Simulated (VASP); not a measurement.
# Si31C32 (a cell with a defect) in VASP: notebook, part 2 of 2

VASP 6.6.1. Earlier steps stand in the parts before.

## 3. Relaxation of the atoms, PBEsol

File INCAR:

```
  ALGO = Normal
  EDIFF = 1E-7
  EDIFFG = -0.03
  ENCUT = 520
  GGA = PS
  GGA_COMPAT = False
  IBRION = 2
  ISIF = 2
  ISMEAR = -1
  ISYM = -1
  LASPH = True
  LCHARG = False
  LREAL = Auto
  LWAVE = False
  NELM = 120
  NELMIN = 4
  NSW = 100
  PREC = Accurate
  SIGMA = 0.05
```

File KPOINTS:

```
explicit points
1
Reciprocal
  0.25000000   0.25000000   0.25000000 1
```

File POSCAR:

```
Si31C32
1.0
    8.7137060000      0.0000000000      0.0000000000
    0.0000000000      8.7137060000      0.0000000000
    0.0000000000      0.0000000000      8.7137060000
Si C
31 32
Direct
    0.9983030000      0.0029520000      0.0015420000
    0.0004390000      0.9984370000      0.5052010000
    0.9976880000      0.5010110000      0.9991740000
    0.0034050000      0.5006910000      0.5004920000
    0.5037010000      0.0015150000      0.0046240000
    0.4996250000      0.9968120000      0.4978600000
    0.5022470000      0.4964160000      0.9975030000
    0.2507360000      0.2515880000      0.0000250000
    0.2475240000      0.2483980000      0.5021600000
    0.2524140000      0.7492720000      0.0009400000
    0.2488570000      0.7515460000      0.4964040000
    0.7525800000      0.2500420000      0.9978960000
    0.7519460000      0.2504970000      0.4979540000
    0.7496090000      0.7495460000      0.9964600000
    0.7540190000      0.7508940000      0.4992960000
    0.2505520000      0.9952040000      0.2565870000
    0.2498420000      0.0009340000      0.7466590000
    0.2517260000      0.5020910000      0.2470900000
    0.2478980000      0.4973200000      0.7473560000
    0.7498540000      0.9985110000      0.2547350000
    0.7483770000      0.0033680000      0.7481070000
    0.7500790000      0.4990470000      0.2521410000
    0.7489120000      0.5038460000      0.7537840000
    0.0027110000      0.2534990000      0.2514630000
    0.0011280000      0.2519640000      0.7500890000
    0.9971590000      0.7509350000      0.2544470000
    0.0000160000      0.7489280000      0.7472310000
    0.4984930000      0.2515330000      0.2455480000
    0.4983920000      0.2521020000      0.7504430000
    0.4997560000      0.7475260000      0.2471520000
    0.5022820000      0.7485470000      0.7473180000
    0.1246830000      0.1231600000      0.1235360000
    0.1252330000      0.1262910000      0.6256310000
    0.1238530000      0.6249530000      0.1259760000
    0.1239370000      0.6238930000      0.6279330000
    0.6246960000      0.1288810000      0.1237960000
    0.6255140000      0.1233700000      0.6274610000
    0.6276190000      0.6257240000      0.1300820000
    0.6234850000      0.6218790000      0.6229760000
    0.3762470000      0.3783990000      0.1241340000
    0.3739830000      0.3726340000      0.6222470000
    0.3772530000      0.8718860000      0.1274560000
    0.3748570000      0.8738480000      0.6244670000
    0.8724520000      0.3723470000      0.1263260000
    0.8755620000      0.3743560000      0.6256360000
    0.8722200000      0.8755720000      0.1274750000
    0.8755880000      0.8723690000      0.6245630000
    0.3713160000      0.1218760000      0.3778040000
    0.3714140000      0.1254640000      0.8783540000
    0.3739690000      0.6226020000      0.3791300000
    0.3789230000      0.6270980000      0.8762380000
    0.8761610000      0.1252640000      0.3769750000
    0.8743340000      0.1215770000      0.8761020000
    0.8775140000      0.6250360000      0.3741700000
    0.8748790000      0.6278390000      0.8785710000
    0.1260830000      0.3739650000      0.3751000000
    0.1276040000      0.3749530000      0.8724000000
    0.1268810000      0.8768730000      0.3759770000
    0.1238850000      0.8749970000      0.8756090000
    0.6238610000      0.3758490000      0.3747890000
    0.6239110000      0.3761320000      0.8803830000
    0.6313690000      0.8714830000      0.3728380000
    0.6237890000      0.8743220000      0.8735460000
```

Potentials or basis: VASP PAW PBE potentials, release 64 (Si, C).

Launch:

```sh
$ cat potpaw_PBE.64/Si/POTCAR potpaw_PBE.64/C/POTCAR > POTCAR
$ mpirun -np 1 vasp_std > vasp.out
```

OUTCAR:

```text
EDIFF = 1E-7
   EDIFFG = -0.03
   ENCUT = 520
   GGA = PS
   IBRION = 2
   ISIF = 2
   ISMEAR = -1
   ISYM = -1
   LASPH = True
   LREAL = Auto
   NELM = 120
   NELMIN = 4
   NSW = 100
   PREC = Accurate

 ion  position               nearest neighbor table
   1  0.998  0.003  0.002-  53 1.85  32 1.85  46 1.91  59 1.91  12 3.04  25 3.08  24 3.08   8 3.09
                            20 3.09  14 3.09  21 3.10  26 3.11  17 3.12  16 3.13  10 3.13  27 3.13
   2  0.000  0.998  0.505-  47 1.86  33 1.88  58 1.90  52 1.91  17 3.02  27 3.03  15 3.04  21 3.05
                            11 3.05   9 3.06  26 3.07  25 3.07  16 3.07  13 3.08  20 3.09  24 3.14
   3  0.998  0.501  0.999-  55 1.86  34 1.90  44 1.92  57 1.93  23 3.04  12 3.06  14 3.06  25 3.07
                            24 3.08  27 3.08  22 3.08  18 3.09  19 3.09   8 3.10  10 3.10  26 3.11
   4  0.003  0.501  0.500-  35 1.87  56 1.89  54 1.89  45 1.91  19 3.03  27 3.05  24 3.06  11 3.06
                            26 3.06   9 3.06  25 3.07  15 3.08  13 3.09  22 3.09  18 3.09  23 3.13
   5  0.504  0.002  0.005-  36 1.85  63 1.90  42 1.91  49 1.93  28 3.03  20 3.06  30 3.06  12 3.07
                            14 3.07  21 3.09   8 3.10  10 3.10  29 3.11  16 3.11  31 3.14
   6  0.500  0.997  0.498-  48 1.88  43 1.88  37 1.92  62 1.92  16 3.02  20 3.04  11 3.06  31 3.07
                            17 3.07  21 3.08  30 3.08  15 3.08   9 3.10  13 3.12  28 3.12  29 3.13
   7  0.502  0.496  0.998-  61 1.81  40 1.87  51 1.89  38 1.95  23 3.02  29 3.03  28 3.04   8 3.06
                            12 3.06  18 3.08  14 3.08  30 3.09  31 3.10  22 3.10  10 3.10  19 3.11
   8  0.251  0.252  0.000-  49 1.85  57 1.88  40 1.89  32 1.90  28 3.04   7 3.06  29 3.06  18 3.07
                            19 3.07  24 3.08  25 3.08   1 3.09   3 3.10   5 3.10  17 3.11
   9  0.248  0.248  0.502-  33 1.85  41 1.87  56 1.88  48 1.88  17 3.03  19 3.04  25 3.05  24 3.05
[... 63 lines left out ...]
  50  0.374  0.623  0.379-  11 1.87  18 1.89  30 1.93
  51  0.379  0.627  0.876-  10 1.88  31 1.88   7 1.89  19 1.96
  52  0.876  0.125  0.377-  13 1.86  20 1.89   2 1.91  24 1.91
  53  0.874  0.122  0.876-   1 1.85  12 1.87  21 1.87  25 1.93
  54  0.878  0.625  0.374-  26 1.84  15 1.88  22 1.89   4 1.89
  55  0.875  0.628  0.879-  14 1.84   3 1.86  23 1.89  27 1.90
  56  0.126  0.374  0.375-  24 1.85   9 1.88   4 1.89  18 1.92
  57  0.128  0.375  0.872-  19 1.85  25 1.87   8 1.88   3 1.93
  58  0.127  0.877  0.376-  16 1.82  11 1.85  26 1.90   2 1.90
  59  0.124  0.875  0.876-  27 1.90   1 1.91  10 1.91  17 1.92
  60  0.624  0.376  0.375-  22 1.87  13 1.89  28 1.91
  61  0.624  0.376  0.880-   7 1.81  12 1.87  23 1.91  29 1.91
  62  0.631  0.871  0.373-  20 1.83  15 1.86  30 1.92   6 1.92
  63  0.624  0.874  0.874-  14 1.88  31 1.88   5 1.90  21 1.91

IMPORTANT INFORMATION: All symmetrisations will be switched off!
NOSYMM: (Re-)initialisation of all symmetry stuff for point group C_1.

----------------------------------------------------------------------------------------

                                     Primitive cell

  volume of cell :     661.6201

  direct lattice vectors                    reciprocal lattice vectors
     8.713706000  0.000000000  0.000000000     0.114761733  0.000000000  0.000000000
     0.000000000  8.713706000  0.000000000     0.000000000  0.114761733  0.000000000
     0.000000000  0.000000000  8.713706000     0.000000000  0.000000000  0.114761733

  length of vectors
     8.713706000  8.713706000  8.713706000     0.114761733  0.114761733  0.114761733

  position of ions in fractional coordinates (direct lattice)
     0.998303000  0.002952000  0.001542000
     0.000439000  0.998437000  0.505201000
     0.997688000  0.501011000  0.999174000
     0.003405000  0.500691000  0.500492000
     0.503701000  0.001515000  0.004624000
     0.499625000  0.996812000  0.497860000
[... 55 lines left out ...]
     0.631369000  0.871483000  0.372838000
     0.623789000  0.874322000  0.873546000

  ion indices of the primitive-cell ions
   primitive index   ion index
                 1           1
[... 97 lines left out ...]
   NFREE  =      1    steps in history (QN), initial steepest desc. (CG)
   ISIF   =      2    stress and relaxation
   ISYM   =     -1    0-nonsym 1-usesym 2-fastsym
   POTIM  = 0.5000    time-step for ionic-motion
   TEBEG  =    0.0;   TEEND  =   0.0 temperature during run
   PSTRESS=    0.0 pullay stress
   NELECT =     252.0000    total number of electrons
   NUPDOWN=      -1.0000    fix difference up-down
   EMIN   =  10.00;   EMAX   =-10.00  energy-range for DOS
   EFERMI =   0.00;   METHOD = LEGACY
   ISMEAR =    -1;   SIGMA  =   0.05  broadening in eV -4-tet -1-fermi 0-gaus
   EFERMI_NEDOS =   21; number of points for ismear=-14 and -15
   IALGO  =     38    algorithm
   IMIX   =      4    mixing-type and parameters
     AMIX     =   0.40;   BMIX     =  1.00
     AMIX_MAG =   1.60;   BMIX_MAG =  1.00
  volume/ion in A,a.u.               =      10.50        70.87
  Fermi-wavevector in a.u.,A,eV,Ry     =   1.186694  2.242527 19.160307  1.408243
  Thomas-Fermi vector in A             =   2.322861
   LORBIT       =      0    0 simple, 1 ext, 2 COOP (PROOUT), +10 PAW based schemes
   GGA     = PS    functional components
   LHFCALC =     F    Hartree Fock is set to
   AEXX    =    0.0000 exact exchange contribution
   IVDW    =     0    specifies the selected vdW correction
   LEPSILON=     F    determine dielectric tensor
   LRPA    =     F    only Hartree local field effects (RPA)
 conjugate gradient relaxation of ions
 non-spin polarized calculation
  energy-cutoff  :      520.00
  volume of cell :      661.62
 maximum number of plane-waves:     17779
 NGX is ok and might be reduce to    64

--------------------------------------- Ionic step        1  -------------------------------------------

 number of electron     251.9999993 magnetization

 Free energy of the ion-electron system (eV)
  ---------------------------------------------------
  ext. energy  EPLUGINS =         0.00000000
  ---------------------------------------------------
  free energy    TOTEN  =      -493.50697999 eV

  energy without entropy =     -493.34198627  energy(sigma->0) =     -493.42448313

------------------------ aborting loop because EDIFF is reached ----------------------------------------

  FORCE on cell =-STRESS in cart. coord.  units (eV):
  Direction    XX          YY          ZZ          XY          YZ          ZX
  --------------------------------------------------------------------------------------
  -------------------------------------------------------------------------------------
  Total        1.2193475     -0.3520225     -1.8190182     -3.5428556     -0.8608192     -0.2512961
  in kB        2.9527682     -0.8524567     -4.4049290     -8.5793685     -2.0845573     -0.6085378
  external PRESSURE =      -0.7682059 kB  Pullay stress =       0.0000000 kB
[... 272 lines left out ...]
  FREE ENERGIE OF THE ION-ELECTRON SYSTEM (eV)
  ---------------------------------------------------
  free  energy   TOTEN  =      -494.8894044748 eV

  energy  without entropy=     -494.7354893409  energy(sigma->0) =     -494.81244691

[... ionic steps 4 to 11 ...]

--------------------------------------- Ionic step       12  -------------------------------------------

 number of electron     251.9999972 magnetization

------------------------ aborting loop because EDIFF is reached ----------------------------------------
[... 189 lines left out ...]
--------------------------------------- Ionic step       14  -------------------------------------------

 number of electron     251.9999971 magnetization

 Free energy of the ion-electron system (eV)
  ---------------------------------------------------
  ext. energy  EPLUGINS =         0.00000000
  ---------------------------------------------------
  free energy    TOTEN  =      -495.24782112 eV

  energy without entropy =     -495.09599700  energy(sigma->0) =     -495.17190906

 E-fermi :   8.3408     XC(G=0): -11.4020

 val. band max:        8.3043002989   @ k =   0.2500   0.2500   0.2500
 cond. band min:       8.4216849278   @ k =   0.2500   0.2500   0.2500
 fundamental gap:      0.1173846290
 Fermi energy:         8.3408307465

 k-point     1 :       0.2500    0.2500    0.2500
  band No.  band energies     occupation
      1      -7.3637      2.00000
      2      -6.6122      2.00000
      3      -6.6115      2.00000
      4      -6.4476      2.00000
      5      -5.8454      2.00000
      6      -5.8448      2.00000
[... 130 lines left out ...]
    137      12.0028      0.00000
    138      12.0915      0.00000
 [bands above 138 left out]

------------------------ aborting loop because EDIFF is reached ----------------------------------------

  FORCE on cell =-STRESS in cart. coord.  units (eV):
  Direction    XX          YY          ZZ          XY          YZ          ZX
  --------------------------------------------------------------------------------------
  -------------------------------------------------------------------------------------
  Total        4.2597719      4.1736377      4.1092903     -1.0517101     -1.1497609     -1.1206413
  in kB       10.3154510     10.1068686      9.9510452     -2.5468181     -2.7842576     -2.7137416
  external PRESSURE =      10.1244549 kB  Pullay stress =       0.0000000 kB
[... 78 lines left out ...]
  FREE ENERGIE OF THE ION-ELECTRON SYSTEM (eV)
  ---------------------------------------------------
  free  energy   TOTEN  =      -495.2478211230 eV

  energy  without entropy=     -495.0959969978  energy(sigma->0) =     -495.17190906

 reached required accuracy - stopping structural energy minimisation
```

Run time: 30 min. Hardware: 1 thread of Intel Xeon Platinum 8488C (Sapphire Rapids), shared host; peak memory 0.8 GiB.

Results:

| Property | Result |
| --- | --- |
| Free energy | -495.2478 eV |
| Energy gained by relaxing | 27.6 meV/atom |
| Ionic steps | 14 |
| Pressure after relaxing | 1.0 GPa |
| Largest force after relaxing | 0.019 eV/Å |

Forces in eV/Å, atoms in the order of the input:
```
Si   0.005 -0.006  0.000
Si  -0.002 -0.006 -0.003
Si   0.000  0.002  0.000
Si   0.006  0.006 -0.002
Si  -0.002 -0.011 -0.001
Si   0.001 -0.004  0.004
Si   0.009  0.003  0.005
Si  -0.001  0.007 -0.008
Si   0.004  0.011  0.004
Si  -0.002  0.000  0.011
Si   0.000 -0.003 -0.001
Si   0.002  0.006  0.007
Si   0.001  0.001 -0.005
Si   0.005 -0.005 -0.010
Si  -0.007 -0.012 -0.008
Si  -0.005 -0.010  0.008
Si   0.002 -0.006 -0.005
Si  -0.001  0.010  0.004
Si   0.001  0.012  0.007
Si   0.001 -0.005  0.005
Si  -0.001 -0.013 -0.009
Si   0.005  0.014  0.005
Si   0.000  0.000 -0.006
Si  -0.002  0.009  0.007
Si   0.001  0.007 -0.003
Si   0.000 -0.016  0.011
Si  -0.007 -0.008 -0.006
Si   0.007  0.003  0.007
Si  -0.006  0.013 -0.005
Si   0.006  0.013 -0.010
Si  -0.007 -0.003 -0.003
C    0.010  0.005  0.003
C   -0.001 -0.002 -0.008
C   -0.006 -0.003 -0.004
C    0.000  0.007  0.004
C    0.002 -0.009 -0.012
C    0.006 -0.004 -0.004
C   -0.003 -0.002  0.002
C   -0.017  0.001  0.001
C   -0.005 -0.004 -0.006
C    0.009 -0.007  0.001
C    0.002  0.011 -0.004
C   -0.002  0.010  0.003
C    0.010 -0.001 -0.008
C    0.001 -0.009 -0.002
C   -0.005  0.002  0.003
C   -0.001  0.010  0.000
C    0.002 -0.001  0.003
C    0.008 -0.001  0.010
C   -0.004 -0.005 -0.002
C   -0.001  0.001  0.003
C    0.008 -0.004  0.011
C   -0.006  0.005 -0.004
C   -0.001 -0.006  0.002
C    0.000 -0.003  0.001
C    0.003 -0.003  0.006
C    0.000 -0.002  0.009
C    0.003  0.011 -0.001
C   -0.007  0.002 -0.008
C   -0.004 -0.018 -0.004
C   -0.007 -0.006  0.012
C   -0.002  0.009 -0.003
C   -0.004  0.008  0.000
```

Step by step:
```tsv
step	energy change (eV)	largest force (eV/Å)	pressure (GPa)
1	0.0000	2.1730	-0.08
2	-1.0262	1.7020	0.41
3	-1.3824	0.9666	-0.04
4	-1.5825	0.5565	0.32
5	-1.5840	0.5423	0.35
6	-1.6849	0.2598	0.67
7	-1.6849	0.2602	0.68
8	-1.7233	0.1672	0.83
9	-1.7240	0.1705	0.85
10	-1.7380	0.0798	0.96
11	-1.7380	0.0822	0.97
12	-1.7404	0.0392	1.01
13	-1.7404	0.0341	1.00
14	-1.7408	0.0191	1.01
```

Final structure:
```xyz
63
Lattice="8.7137 0.0000 0.0000 0.0000 8.7137 0.0000 0.0000 0.0000 8.7137" Properties=species:S:1:pos:R:3 pbc="T T T"
Si    0.0011    8.7116    0.0026
Si    8.7110    8.7086    4.3720
Si    8.7112    4.3672    8.7133
Si    8.7126    4.3552    4.3594
Si    4.3706    8.7087    8.7136
Si    4.3586    8.7099    4.3597
Si    4.3581    4.3551    0.0000
Si    2.1796    2.1762    0.0002
Si    2.1737    2.1702    4.3413
Si    2.1809    6.5299    0.0024
Si    2.1892    6.5284    4.3874
Si    6.5335    2.1767    0.0029
Si    6.5311    2.1873    4.3881
Si    6.5384    6.5359    8.7078
Si    6.5245    6.5205    4.3694
Si    2.1801    8.7081    2.1806
Si    2.1802    8.7118    6.5360
Si    2.1751    4.3365    2.1770
Si    2.1888    4.3811    6.5320
Si    6.5335    8.7127    2.1813
Si    6.5388    8.7023    6.5411
Si    6.5313    4.3824    2.1913
Si    6.5234    4.3653    6.5242
Si    8.7110    2.1757    2.1806
Si    0.0016    2.1762    6.5362
Si    0.0023    6.5320    2.1803
Si    8.7061    6.5358    6.5412
Si    4.3403    2.1732    2.1779
Si    4.3853    2.1856    6.5330
Si    4.3856    6.5267    2.1925
Si    4.3691    6.5192    6.5235
C     1.0913    1.0879    1.0932
C     1.0858    1.0822    5.4530
C     1.0870    5.4473    1.0877
C     1.0866    5.4496    5.4544
C     5.4499    1.0843    1.0889
C     5.4530    1.0837    5.4552
C     5.4529    5.4497    1.0884
C     5.5393    5.5345    5.5375
C     3.2678    3.2644    1.0871
C     3.1576    3.1541    5.5485
C     3.2672    7.6267    1.0898
C     3.2735    7.6290    5.4561
C     7.6304    3.2633    1.0897
C     7.6333    3.2702    5.4567
C     7.6278    7.6252    1.0933
C     7.6342    7.6303    5.4505
C     3.2672    1.0818    3.2685
C     3.2661    1.0848    7.6328
C     3.1599    5.5429    3.1629
C     3.2732    5.4507    7.6322
C     7.6300    1.0854    3.2681
C     7.6277    1.0883    7.6298
C     7.6334    5.4525    3.2735
C     7.6333    5.4457    7.6355
C     1.0843    3.2634    3.2684
C     1.0877    3.2631    7.6330
C     1.0879    7.6282    3.2682
C     1.0928    7.6243    7.6303
C     5.5460    3.1598    3.1644
C     5.4548    3.2701    7.6329
C     5.4550    7.6290    3.2748
C     5.4482    7.6299    7.6353
```

Caveat: the PAW data sets were made with another functional, which shifts forces and pressure a little.
